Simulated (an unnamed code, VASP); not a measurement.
## GaN in VASP and in the unnamed code

File POSCAR:

```
GaN
1.0
    0.0000000000      2.2742384953      2.2742384953
    2.2742384953      0.0000000000      2.2742384953
    2.2742384953      2.2742384953      0.0000000000
Ga N
1 1
Direct
    0.0000000000      0.0000000000      0.0000000000
    0.7500000000      0.7500000000      0.7500000000
```

The input INCAR.step1:

```
ALGO = Normal ; EDIFF = 1E-5
ENCUT = 1460 ; GGA = PE
GGA_COMPAT = F ; ISMEAR = 0
LASPH = T ; LCHARG = F
LREAL = F ; LWAVE = T
NBANDS = 16 ; NELM = 120
PREC = Accurate ; SIGMA = 0.02
```

The input INCAR.step2:

```
ALGO = Normal ; EDIFF = 1E-6
ENCUT = 1460 ; GGA_COMPAT = F
ISIF = 2 ; ISMEAR = 0
ISTART = 1 ; LASPH = T
LCHARG = F ; LMIXTAU = T
LREAL = F ; LWAVE = F
METAGGA = R2SCAN ; NBANDS = 16
NELM = 120 ; PREC = Accurate
SIGMA = 0.02
```

The input KPOINTS:

```
k-points
0
Gamma
  10 10 10
```

Input for the unnamed code:

```yaml
crystal:
  lattice:
    - [0.0, 2.2742384951, 2.2742384951]
    - [2.2742384951, 0.0, 2.2742384951]
    - [2.2742384951, 2.2742384951, 0.0]
  atoms:
    - { symbol: Ga, position: [0.0, 0.0, 0.0] }
    - { symbol: "N", position: [0.75, 0.75, 0.75] }
basis:
  ecutwfc: 500
kpoints:
  mp_grid: { grid: [10, 10, 10] }
  band_path:
    path:
      - [[0.0, 0.0, 0.0], [-0.5, -0.5, 0.0], [-0.375, -0.375, 0.25]]
      - [[-0.375, 0.0, 0.375], [0.0, 0.0, 0.0], [0.0, 0.0, 0.5], [-0.5, -0.25, 0.25], [-0.5, -0.5, 0.0]]
    npoints: 14
hamiltonian:
  xc: r2scan
scf:
  occupations: { method: gaussian, width: 0.02 }
  n_extra_bands: 6
output:
  forces: true
  stress: true
  eigenvalues: true
  populations: true
  dos: { projected: true, de: 0.02, nscf_kmesh: { grid: [15, 15, 15] } }
  bader: true
  write_density: true
  write_potential: true
  elf: true
  volumetric_format: npy
```

Alike in both runs: task single point; functional r2SCAN; k mesh 10 × 10 × 10; occupations gaussian, width 0.02 eV; no spin polarisation.

|  | VASP | unnamed code |
| --- | --- | --- |
| version | VASP 6.6.1 | unnamed code |
| potentials or method | VASP PAW PBE potentials, release 64 (Ga_d, N_h) | scalar-relativistic, plane waves, PAW |
| plane-wave cutoff (eV) | 1460 | 500 |
| valence electrons in the cell | 18 | 18 |

|  | VASP | unnamed code | unnamed code less VASP |
| --- | --- | --- | --- |
| gap on the k mesh at the Fermi level (eV) | 1.94 | 1.94 | +0.007 |
| least direct gap on the mesh (eV) | 1.94 | 1.94 | +0.007 |
| pressure (GPa) | -5.1 | -6.1 | -1.01 |

VASP's potentials were made for PBE, not for r2SCAN.

Run times:

- unnamed code: 25 s of wall time on 1 thread of an Arm Neoverse V2, started by `dft run input.yaml --threads 1 --pin off --max-ram 2560MiB --backend cpu --events-out ev --progress --plain --runs-dir out`.

Each time is that of a single run on a shared host, so it is rough. A run may also have computed things that aren't shown. The unnamed code was a development build.
